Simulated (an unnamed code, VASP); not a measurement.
## As3P in VASP and in the unnamed code

File INCAR:

```
SYSTEM = As3P
ALGO     = Normal         ! electronic algorithm
EDIFF    = 1E-6           ! SCF threshold, eV
ENCUT    = 520            ! plane-wave cutoff, eV
GGA      = PE             ! functional
ISIF     = 2              ! what is computed and relaxed
ISMEAR   = 0              ! smearing method
LASPH    = .True.         ! aspherical terms in the spheres
LCHARG   = .False.        ! write CHGCAR
LREAL    = .False.        ! projectors in reciprocal space
LWAVE    = .False.        ! write WAVECAR
NBANDS   = 30             ! bands
NELM     = 100            ! most SCF steps
PREC     = Accurate       ! precision mode
SIGMA    = 0.1            ! smearing width, eV
```

The input KPOINTS:

```
k-points
0
Gamma
  3 3 4
  0 0 0
```

The input POSCAR:

```
As3P
1.0
    6.1481714011      0.0000000000      0.0000000000
   -3.0740857006      5.3244726202      0.0000000000
    0.0000000000      0.0000000000      4.9348561650
P As
2 6
Direct
    0.3333333333      0.6666666667      0.2500000000
    0.6666666667      0.3333333333      0.7500000000
    0.8330000000      0.6660000000      0.2500000000
    0.1670000000      0.8330000000      0.7500000000
    0.3340000000      0.1670000000      0.2500000000
    0.1670000000      0.3340000000      0.7500000000
    0.8330000000      0.1670000000      0.2500000000
    0.6660000000      0.8330000000      0.7500000000
```

Input for the unnamed code:

```yaml
crystal:
  lattice:
    - [6.1481714011, 0.0, 0.0]
    - [-3.0740857006, 5.3244726202, 0.0]
    - [0.0, 0.0, 4.934856165]
  atoms:
    - { symbol: P, position: [0.3333333333, 0.6666666667, 0.25] }
    - { symbol: P, position: [0.6666666667, 0.3333333333, 0.75] }
    - { symbol: As, position: [0.833, 0.666, 0.25] }
    - { symbol: As, position: [0.167, 0.833, 0.75] }
    - { symbol: As, position: [0.334, 0.167, 0.25] }
    - { symbol: As, position: [0.167, 0.334, 0.75] }
    - { symbol: As, position: [0.833, 0.167, 0.25] }
    - { symbol: As, position: [0.666, 0.833, 0.75] }
basis:
  ecutwfc: 420
kpoints:
  mp_grid: { grid: [3, 3, 4] }
hamiltonian:
  xc: pbe
scf:
  occupations: { method: gaussian, width: 0.1 }
  lower_state_search: "off"
output:
  forces: true
  stress: true
  eigenvalues: true
```

Alike in both runs: task single point; functional PBE; k mesh 3 × 3 × 4; occupations gaussian, width 0.1 eV; no spin polarisation.

|  | VASP | unnamed code |
| --- | --- | --- |
| version | VASP 6.6.1 | unnamed code |
| potentials or method | VASP PAW PBE potentials, release 64 (P, As) | scalar-relativistic, plane waves, PAW |
| plane-wave cutoff (eV) | 520 | 420 |
| valence electrons in the cell | 40 | 100 |

|  | VASP | unnamed code | unnamed code less VASP |
| --- | --- | --- | --- |
| gap on the k mesh at the Fermi level (eV) | none | none | - |
| pressure (GPa) | -7.1 | -7.1 | +0.01 |
| traceless stress, the component that is largest in VASP (GPa) | 5.66 | 5.66 | -0.002 |
| rms of the force components (eV/Å) | 0.036 | 0.036 | -0.0004 |

Atom by atom the forces differ by 0.000 eV/Å (rms over components). A gap of «none» marks a metal or a gap that the smearing closes. VASP's potentials hold 40 valence electrons a cell and the unnamed code's 100, so a difference there can come from the potentials and not from the codes.

The k mesh is coarse, so the values compare programs but aren't converged.
